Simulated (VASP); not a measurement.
# SmW2 (Fm-3m) in VASP: a series of runs, part 2 of 2

VASP 6.6.1.

## 3. Single point, PBE

This run uses another cell than the first one, of 22.52 Å³/atom.

INCAR

```
SYSTEM = SmW2
PREC = Accurate
ENCUT = 500
EDIFF = 1E-6
ISMEAR = 0
SIGMA = 0.1
LREAL = .FALSE.
LASPH = .TRUE.
NELM = 200
ALGO = Normal
ISIF = 2
LWAVE = .FALSE.
LCHARG = .FALSE.
GGA = PE
NBANDS = 26
GGA_COMPAT = .FALSE.
LMAXMIX = 6
```

KPOINTS

```
regular mesh
0
G
  12 12 12
  0 0 0
```

POSCAR

```
SmW2
1.0
    0.0000000000      3.2325741017      3.2325741017
    3.2325741017      0.0000000000      3.2325741017
    3.2325741017      3.2325741017      0.0000000000
Sm W
1 2
Direct
    0.0000000000      0.0000000000      0.0000000000
    0.2500000000      0.2500000000      0.2500000000
    0.7500000000      0.7500000000      0.7500000000
```

Potentials or basis: VASP PAW PBE potentials, release 64 (Sm_3, W_sv), 4f in core.

On the command line:

```console
cat potpaw_PBE.64/Sm_3/POTCAR potpaw_PBE.64/W_sv/POTCAR > POTCAR
mpirun -np 1 vasp_std > vasp.out
```

OUTCAR:

```text
SYSTEM = SmW2
   PREC = Accurate
   ENCUT = 500
   EDIFF = 1E-6
   ISMEAR = 0
   LREAL = .FALSE.
   LASPH = .TRUE.
   NELM = 200
   ISIF = 2
   GGA = PE

 ion  position               nearest neighbor table
   1  0.000  0.000  0.000-   3 2.80   2 2.80   3 2.80   2 2.80   3 2.80   3 2.80   2 2.80   2 2.80

   2  0.250  0.250  0.250-   1 2.80   1 2.80   1 2.80   1 2.80   3 3.23   3 3.23   3 3.23   3 3.23
                             3 3.23   3 3.23
   3  0.750  0.750  0.750-   1 2.80   1 2.80   1 2.80   1 2.80   2 3.23   2 3.23   2 3.23   2 3.23
                             2 3.23   2 3.23

  LATTYP: Found a face centered cubic cell.
 ALAT       =     6.4651482034

  Lattice vectors:

 A1 = (   0.0000000000,   3.2325741017,   3.2325741017)
 A2 = (   3.2325741017,   0.0000000000,   3.2325741017)
 A3 = (   3.2325741017,   3.2325741017,   0.0000000000)

Analysis of symmetry for initial positions (statically):
=====================================================================
 Subroutine PRICEL returns:
 Original cell was already a primitive cell.

 Routine SETGRP: Setting up the symmetry group for a
 face centered cubic supercell.

 Subroutine GETGRP returns: Found 48 space group operations
 (whereof 48 operations were pure point group operations)
 out of a pool of 48 trial point group operations.

The static configuration has the point symmetry O_h .

Analysis of symmetry for dynamics (positions and initial velocities):
=====================================================================
 Subroutine PRICEL returns:
 Original cell was already a primitive cell.

 Routine SETGRP: Setting up the symmetry group for a
 face centered cubic supercell.

 Subroutine GETGRP returns: Found 48 space group operations
 (whereof 48 operations were pure point group operations)
 out of a pool of 48 trial point group operations.

The dynamic configuration has the point symmetry O_h .

 Subroutine INISYM returns: Found 48 space group operations
 (whereof 48 operations are pure point group operations),
 and found     1 'primitive' translations

----------------------------------------------------------------------------------------

                                     Primitive cell

  volume of cell :      67.5578

  direct lattice vectors                    reciprocal lattice vectors
     0.000000000  3.232574102  3.232574102    -0.154675495  0.154675495  0.154675495
     3.232574102  0.000000000  3.232574102     0.154675495 -0.154675495  0.154675495
     3.232574102  3.232574102  0.000000000     0.154675495  0.154675495 -0.154675495

  length of vectors
     4.571550136  4.571550136  4.571550136     0.267905816  0.267905816  0.267905816

  position of ions in fractional coordinates (direct lattice)
     0.000000000  0.000000000  0.000000000
     0.250000000  0.250000000  0.250000000
     0.750000000  0.750000000  0.750000000

  ion indices of the primitive-cell ions
   primitive index   ion index
                 1           1
                 2           2
                 3           3

----------------------------------------------------------------------------------------

 KPOINTS: regular mesh

Automatic generation of k-mesh.
 Grid dimensions read from file:
 generate k-points for:   12   12   12

 Generating k-lattice:

  Cartesian coordinates                     Fractional coordinates (reciprocal lattice)
    -0.012889625  0.012889625  0.012889625     0.083333333  0.000000000  0.000000000
     0.012889625 -0.012889625  0.012889625     0.000000000  0.083333333  0.000000000
     0.012889625  0.012889625 -0.012889625     0.000000000  0.000000000  0.083333333

  Length of vectors
     0.022325485  0.022325485  0.022325485

  Shift w.r.t. Gamma in fractional coordinates (k-lattice)
     0.000000000  0.000000000  0.000000000

 Subroutine IBZKPT returns following result:
 ===========================================

 Found     72 irreducible k-points:

 Following reciprocal coordinates:
            Coordinates               Weight
  0.000000  0.000000  0.000000      1.000000
  0.083333  0.000000  0.000000      8.000000
  0.166667  0.000000  0.000000      8.000000
  0.250000  0.000000  0.000000      8.000000
  0.333333  0.000000  0.000000      8.000000
  0.416667  0.000000  0.000000      8.000000
[... 16 lines left out ...]
  0.500000  0.166667  0.000000     24.000000
 -0.416667  0.166667  0.000000     24.000000
 [... further k-points ...]
   k-points           NKPTS =     72   k-points in BZ     NKDIM =     72   number of bands    NBANDS=     26
   number of dos      NEDOS =    301   number of ions     NIONS =      3
   total plane-waves  NPLWV =  46656
   dimension x,y,z NGX =    36 NGY =   36 NGZ =   36
   dimension x,y,z NGXF=    72 NGYF=   72 NGZF=   72
   ions per type =               1   2
   NGX,Y,Z   is equivalent  to a cutoff of  13.09, 13.09, 13.09 a.u.
   NGXF,Y,Z  is equivalent  to a cutoff of  26.18, 26.18, 26.18 a.u.
 SYSTEM =  SmW2
   PREC   = accura    normal or accurate (medium, high low for compatibility)
   ISTART =      0    job   : 0-new  1-cont  2-samecut
   ICHARG =      2    charge: 1-file 2-atom 10-const
   ISPIN  =      1    spin polarized calculation?
   LNONCOLLINEAR =      F non collinear calculations
   LSORBIT =      F    spin-orbit coupling
   LASPH  =      T    aspherical Exc in radial PAW
   ENCUT  =  500.0 eV  36.75 Ry    6.06 a.u.   8.33  8.33  8.33*2*pi/ulx,y,z
   NELM   =    200;   NELMIN=  2; NELMDL= -5     # of ELM steps
   EDIFF  = 0.1E-05   stopping-criterion for ELM
   LREAL  =      F    real-space projection
   EDIFFG = 0.1E-04   stopping-criterion for IOM
   NSW    =      0    number of steps for IOM
   IBRION =     -1    ionic relax: 0-MD 1-quasi-New 2-CG
   NFREE  =      0    steps in history (QN), initial steepest desc. (CG)
   ISIF   =      2    stress and relaxation
   ISYM   =      2    0-nonsym 1-usesym 2-fastsym
   POTIM  = 0.5000    time-step for ionic-motion
   TEBEG  =    0.0;   TEEND  =   0.0 temperature during run
   PSTRESS=    0.0 pullay stress
   NELECT =      39.0000    total number of electrons
   NUPDOWN=      -1.0000    fix difference up-down
   EMIN   =  10.00;   EMAX   =-10.00  energy-range for DOS
   EFERMI =   0.00;   METHOD = LEGACY
   ISMEAR =     0;   SIGMA  =   0.10  broadening in eV -4-tet -1-fermi 0-gaus
   EFERMI_NEDOS =   21; number of points for ismear=-14 and -15
   IALGO  =     38    algorithm
   IMIX   =      4    mixing-type and parameters
     AMIX     =   0.40;   BMIX     =  1.00
     AMIX_MAG =   1.60;   BMIX_MAG =  1.00
  volume/ion in A,a.u.               =      22.52       151.97
  Fermi-wavevector in a.u.,A,eV,Ry     =   1.363132  2.575946 25.281374  1.858129
  Thomas-Fermi vector in A             =   2.489561
   LORBIT       =      0    0 simple, 1 ext, 2 COOP (PROOUT), +10 PAW based schemes
   GGA     = PE    functional components
   LHFCALC =     F    Hartree Fock is set to
   AEXX    =    0.0000 exact exchange contribution
   IVDW    =     0    specifies the selected vdW correction
   LEPSILON=     F    determine dielectric tensor
   LRPA    =     F    only Hartree local field effects (RPA)
 non-spin polarized calculation
 Gauss-broadening in eV      SIGMA  =   0.10
  energy-cutoff  :      500.00
  volume of cell :       67.56
 maximum number of plane-waves:      1736
 NGX is ok and might be reduce to    36

 number of electron      38.9999997 magnetization

 Free energy of the ion-electron system (eV)
  ---------------------------------------------------
  ext. energy  EPLUGINS =         0.00000000
  ---------------------------------------------------
  free energy    TOTEN  =       -23.65499106 eV

  energy without entropy =      -23.63554497  energy(sigma->0) =      -23.64526802

 E-fermi :   5.8915     XC(G=0): -11.4681

 val. band max:        5.8857633628   @ k =  -0.1667   0.0833   0.0000
 cond. band min:       5.9027856539   @ k =   0.3333   0.0000   0.0000
 fundamental gap:      0.0170222911
 Fermi energy:         5.8915075068

 k-point     1 :       0.0000    0.0000    0.0000
  band No.  band energies     occupation
      1     -68.0240      2.00000
      2     -68.0049      2.00000
      3     -33.2954      2.00000
      4     -32.2914      2.00000
      5     -32.2914      2.00000
      6     -32.2914      2.00000
[... 685 lines left out ...]
     25      10.0533      0.00000
     26      10.6500      0.00000

 [... further k-points ...]

------------------------ aborting loop because EDIFF is reached ----------------------------------------

  FORCE on cell =-STRESS in cart. coord.  units (eV):
  Direction    XX          YY          ZZ          XY          YZ          ZX
  --------------------------------------------------------------------------------------
  -------------------------------------------------------------------------------------
  Total        0.3040706      0.3040706      0.3040706      0.0000000      0.0000000     -0.0000000
  in kB        7.2112335      7.2112335      7.2112335      0.0000000      0.0000000     -0.0000000
  external PRESSURE =       7.2112335 kB  Pullay stress =       0.0000000 kB

 VOLUME and BASIS-vectors are now :
 -----------------------------------------------------------------------------
  energy-cutoff  :      500.00
  volume of cell :       67.56
      direct lattice vectors                 reciprocal lattice vectors
     0.000000000  3.232574102  3.232574102    -0.154675495  0.154675495  0.154675495
     3.232574102  0.000000000  3.232574102     0.154675495 -0.154675495  0.154675495
     3.232574102  3.232574102  0.000000000     0.154675495  0.154675495 -0.154675495

 POSITION                                       TOTAL-FORCE (eV/Angst)
 -----------------------------------------------------------------------------------
      0.00000      0.00000      0.00000         0.000000     -0.000000      0.000000
      1.61629      1.61629      1.61629        -0.000000      0.000000     -0.000000
      4.84886      4.84886      4.84886         0.000000     -0.000000      0.000000
 -----------------------------------------------------------------------------------
    total drift:                                0.000000      0.000000      0.000000

  FREE ENERGIE OF THE ION-ELECTRON SYSTEM (eV)
  ---------------------------------------------------
  free  energy   TOTEN  =       -23.6549910642 eV

  energy  without entropy=      -23.6355449676  energy(sigma->0) =      -23.64526802
```

stdout:

```text
POSCAR found type information on POSCAR SmW
 POSCAR found :  2 types and       3 ions
 scaLAPACK will be used
 LDA part: xc-table for (Slater+PW92), standard interpolation
 POSCAR, INCAR and KPOINTS ok, starting setup
 FFT: planning ... GRIDC
 FFT: planning ... GRID_SOFT
 FFT: planning ... GRID
 WAVECAR not read
 entering main loop
```

It took 3.4 min on 1 thread of Intel Xeon 8259CL, shared host; peak memory 0.28 GiB.

Results:

| Property | Result |
| --- | --- |
| Free energy | -23.6550 eV |
| Pressure | 0.7 GPa |
| Band gap on the k mesh | zero (an odd number of electrons rules out a gap without spin polarisation) |

Caveat: spin-orbit coupling is left out, which moves the levels of the heavy elements; the 4f electrons are frozen in the core, so they carry no moment and show no levels. Spin polarisation is off, so any magnetic state and its effect on volume and gap are missing.

## 4. Relaxation of cell and atoms, PBE

This run uses another cell than the first one, of 22.52 Å³/atom.

INCAR

```
PREC = Accurate
ENCUT = 500
EDIFF = 1E-7
ISMEAR = 0
SIGMA = 0.1
LREAL = F
LASPH = T
NELM = 200
ALGO = Normal
ISIF = 3
LWAVE = F
LCHARG = F
GGA = PE
IBRION = 2
NSW = 100
EDIFFG = -0.01
GGA_COMPAT = F
NELMIN = 4
LMAXMIX = 6
```

KPOINTS

```
regular mesh
0
Gamma
  12 12 12
```

POSCAR is that of step 3.

On the command line:

```console
cat potpaw_PBE.64/Sm_3/POTCAR potpaw_PBE.64/W_sv/POTCAR > POTCAR
mpirun -np 1 vasp_std > vasp.out
```

Run time: 6.3 min. Hardware: 1 thread of Intel Xeon 8259CL, shared host; peak memory 0.28 GiB.

It converged, with:

- Free energy: -23.6561 eV
- Relaxed volume: 22.69 Å³/atom
- Relaxed cell: a = 4.583 Å, b = 4.583 Å, c = 4.583 Å, α = 60.00°, β = 60.00°, γ = 60.00°
- Space group after relaxing (to 0.1 Å): Fm-3m (No. 225)
- Energy gained by relaxing: 0.4 meV/atom
- Ionic steps: 3
- Pressure after relaxing: 0.0 GPa
- Band gap on the k mesh: zero (an odd number of electrons rules out a gap without spin polarisation)

The path:
| step | energy change (eV) | largest force (eV/Å) | pressure (GPa) | volume (Å³) |
| --- | --- | --- | --- | --- |
| 1 | 0.0000 | 0.0000 | 0.71 | 67.56 |
| 2 | -0.0001 | 0.0000 | -0.67 | 68.54 |
| 3 | -0.0011 | 0.0000 | 0.00 | 68.06 |

Final structure:
```xyz
3
Lattice="0.0000 3.2406 3.2406 3.2406 0.0000 3.2406 3.2406 3.2406 0.0000" Properties=species:S:1:pos:R:3 pbc="T T T"
Sm    0.0000    0.0000    0.0000
W     1.6203    1.6203    1.6203
W     4.8608    4.8608    4.8608
```

Levels at points of the mesh, in eV from the Fermi level:
| k point | band 15 | band 16 | band 17 | band 18 | band 19 | band 20 | band 21 | band 22 | band 23 |
| --- | --- | --- | --- | --- | --- | --- | --- | --- | --- |
| (0.00, 0.00, 0.00) | -3.19 | -0.79 | -0.79 | -0.79 | -0.04 | -0.04 | -0.04 | 2.76 | 2.76 |
| (0.50, 0.00, 0.00) | -1.89 | -1.89 | -1.28 | -1.28 | -1.06 | -0.49 | -0.49 | 0.52 | 0.81 |
| (0.50, 0.50, 0.00) | -2.61 | -2.00 | -1.05 | -1.05 | -0.47 | 0.36 | 0.36 | 1.75 | 3.08 |

Caveat: spin-orbit coupling is left out, which moves the levels of the heavy elements; the 4f electrons are frozen in the core, so they carry no moment and show no levels. Spin polarisation is off, so any magnetic state and its effect on volume and gap are missing.

## 5. The runs side by side

| task | cell | k mesh | gap on the mesh (eV) | pressure (GPa) | relaxed volume (Å³/atom) |
| --- | --- | --- | --- | --- | --- |
| relaxation of cell and atoms | relaxed from a = 4.359 Å, angles 60.0°, 3 atoms | 6 × 6 × 6 | none | -0.1 | 22.69 |
| single point | a = 4.572 Å, angles 60.0°, 3 atoms | 12 × 12 × 12 | none | 0.7 | - |
| relaxation of cell and atoms | relaxed from a = 4.572 Å, angles 60.0°, 3 atoms | 12 × 12 × 12 | none | 0.0 | 22.69 |

Alike in all rows: level PBE; potentials or basis VASP PAW PBE potentials, release 64 (Sm_3, W_sv), 4f in core; no spin polarisation; cutoff (eV) 500; smearing gaussian 0.1 eV.

Caveats: spin-orbit coupling is left out, which moves the levels of the heavy elements; the 4f electrons are frozen in the core, so they carry no moment and show no levels; the volume moved by over 15 % at a fixed basis, so the end points are rough (at least some runs).

Total energies depend on the potentials used, so only differences within one code and one set of settings carry meaning.

The gap in the log of VASP goes by the Fermi energy; the results here count the filled bands.